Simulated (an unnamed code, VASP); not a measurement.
## Two plane-wave programs on WSeS

```xyz
3
Lattice="3.1813 0.0000 0.0000 -1.5907 2.7551 0.0000 0.0000 0.0000 24.5200" Properties=species:S:1:pos:R:3 pbc="T T T"
S     0.0000    0.0000   13.5153
W     0.0000    1.8367   15.0442
Se    0.0000    0.0000   16.7595
```

Alike in both runs: task single point; functional PBEsol; dispersion D3(BJ); k mesh 12 × 12 × 1; occupations gaussian, width 0.04 eV; no spin polarisation.

```csv
,VASP,unnamed code
version,VASP 6.6.1,unnamed code
potentials or method,"VASP PAW PBE potentials, release 64 (S, W_sv, Se), cutoff 400 eV","scalar-relativistic, plane waves, PAW"
valence electrons in the cell,26,36
```

|  | VASP | unnamed code | unnamed code less VASP |
| --- | --- | --- | --- |
| gap on the k mesh at the Fermi level (eV) | 1.81 | 1.81 | -0.001 |
| least direct gap on the mesh (eV) | 1.93 | 1.93 | +0.001 |
| rms of the force components (eV/Å) | 0.099 | 0.102 | +0.0028 |

VASP's potentials were made for PBE, not for PBEsol, and the unnamed code warns of the same on its side. Atom by atom the forces differ by 0.027 eV/Å (rms over components). VASP's potentials hold 26 valence electrons a cell and the unnamed code's 36, so a difference there can come from the potentials and not from the codes.

Spin-orbit coupling is off throughout.

Time and hardware:

- unnamed code: 7.9 s of wall time on 2 threads of an AMD EPYC 7R43 (Zen 3), started by `dft run input.yaml --threads 2 --pin off --max-ram 5120MiB --backend cpu --events-out ev --progress --plain --runs-dir out`.

Each time is that of a single run on a host shared with other jobs, which can slow it. A time includes anything else that the run computed. The unnamed code was a development build. These times show the scale of the cost.
